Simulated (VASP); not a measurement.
PtS2: single point with PBE+D3(BJ)

System: PtS2, a slab with vacuum.

```
CELL_PARAMETERS angstrom
3.32900 0.00000 0.00000
-1.66450 2.88300 0.00000
0.00000 0.00000 32.00000
ATOMIC_POSITIONS crystal
Pt 0.00000 0.00000 0.50000
S 0.33333 0.66667 0.53981
S 0.66667 0.33333 0.46019
```

```yaml
Program: VASP 6.6.1
Task: single point
Functional: PBE
Dispersion: D3(BJ)
Potentials_or_basis: VASP PAW PBE potentials, release 64 (Pt, S)
Cutoff: 400 eV
k_mesh: 9 × 9 × 1
Occupations: gaussian, width 0.02 eV
Spin: no spin polarisation
Dipole_correction: yes
Further_INCAR_settings: ALGO = Normal; EDIFF = 1e-06; NBANDS = 18; NELMDL = -8
```

```
Largest force              : 1.467 eV/Å
Band gap on the k mesh     : 1.81 eV (least direct gap 1.97 eV)
Dispersion energy per atom : -0.312 eV
```

Forces in eV/Å, atoms in the order of the input:
```
Pt   0.000  0.000  0.000
S    0.000  0.000  1.467
S    0.000  0.000 -1.467
```

Levels at points of the mesh, in eV from the valence-band top:
```tsv
k point	band 8	band 9	band 10	band 11	band 12	band 13	band 14	band 15
(0.00, 0.00, 0.00)	-1.22	-1.20	-0.09	-0.09	3.65	3.65	5.47	5.58
```

It took 78 s on 1 thread of Intel Xeon 8481C (shared host), peak memory 0.35 GiB.

Caveat: spin-orbit coupling is left out, which moves the levels of the heavy elements.
